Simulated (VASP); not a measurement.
Input of a VASP 6.6.1 run:

File INCAR:

```
SYSTEM = LiPaTe2
PREC = Accurate
ENCUT = 520
EDIFF = 1E-6
ISMEAR = 0
SIGMA = 0.05
LREAL = .FALSE.
LASPH = .TRUE.
NELM = 150
ALGO = Normal
ISIF = 2
LWAVE = .FALSE.
LCHARG = .FALSE.
ISPIN = 2
MAGMOM = 0 2 0 0
LORBIT = 11
LMAXMIX = 6
GGA = PS
NBANDS = 26
```

File KPOINTS:

```
Automatic mesh
0
G
  6 6 6
  0 0 0
```

POSCAR

```
LiPaTe2
1.0
    2.3340547446      1.3475671350      8.4735093927
   -2.3340547446      1.3475671350      8.4735093927
    0.0000000000     -2.6951342701      8.4735093927
Li Pa Te
1 1 2
Direct
    0.5000000000      0.5000000000      0.5000000000
    0.0000000000      0.0000000000      0.0000000000
    0.2667000000      0.2667000000      0.2667000000
    0.7333000000      0.7333000000      0.7333000000
```

Potentials or basis: VASP PAW PBE potentials, release 64 (Li_sv, Pa, Te).

Command:

```console
$ cat potpaw_PBE.64/Li_sv/POTCAR potpaw_PBE.64/Pa/POTCAR potpaw_PBE.64/Te/POTCAR > POTCAR
$ mpirun -np 1 vasp_std > vasp.out
```

Q: Estimate the site moments.

A: Li +0.00; Pa +1.55; Te -0.03 μB.

Q: Estimate the largest force.

A: 0.237 eV/Å.

Forces on the atoms (eV/Å):
```
Li   0.000  0.000  0.000
Pa   0.000  0.000  0.000
Te   0.000  0.000 -0.237
Te   0.000  0.000  0.237
```

Caveat: the PAW data sets were made with another functional, which shifts forces and pressure a little.

The PBEsol single point behind this (4 atoms in its input) needed 20 min of wall time on one MPI rank of AMD EPYC 7R13 (Zen 3). The host was shared with other jobs.
